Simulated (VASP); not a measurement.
In2Au, 3 atoms in the cell. Symmetry: Fm-3m, No. 225, cubic system. The conventional cell has a = 6.528 Å, b = 6.528 Å, c = 6.528 Å, α = 90.00°, β = 90.00°, γ = 90.00°. In (site symmetry -43m) has 4 Au at 2.83 Å and 6 In at 3.26 Å within 3.7 Å. Within 3.7 Å of Au (site symmetry m-3m) lie 8 In at 2.83 Å. 

- Program: VASP 6.6.1
- Task: relaxation of the atoms
- Functional: r2SCAN
- Potentials or basis: VASP PAW PBE potentials, release 64 (In_d, Au)
- Cutoff: 520 eV
- k mesh: 9 × 9 × 9
- Occupations: fermi-dirac, width 0.1 eV
- Spin: no spin polarisation
- Dipole correction: no
- Further INCAR settings: ALGO = Normal; EDIFF = 1e-06; IBRION = 2; EDIFFG = -0.01; NSW = 50

Potentials or basis: VASP PAW PBE potentials, release 64 (In_d, Au).

Command:

```bash
$ cat potpaw_PBE.64/In_d/POTCAR potpaw_PBE.64/Au/POTCAR > POTCAR
$ cp INCAR.step1 INCAR
$ mpirun -np 1 vasp_std > vasp.out
$ cp INCAR.step2 INCAR
$ mpirun -np 1 vasp_std > vasp.out
```

Hardware: 1 thread of Intel(R) Xeon(R) Processor (Emerald Rapids) (shared host).

Question: Estimate the wall time of this run.

Answer: Run time: 3.9 min on 1 thread of Intel(R) Xeon(R) Processor (Emerald Rapids) (shared host), peak memory 0.25 GiB. Counts: k points 35, ion steps 1.
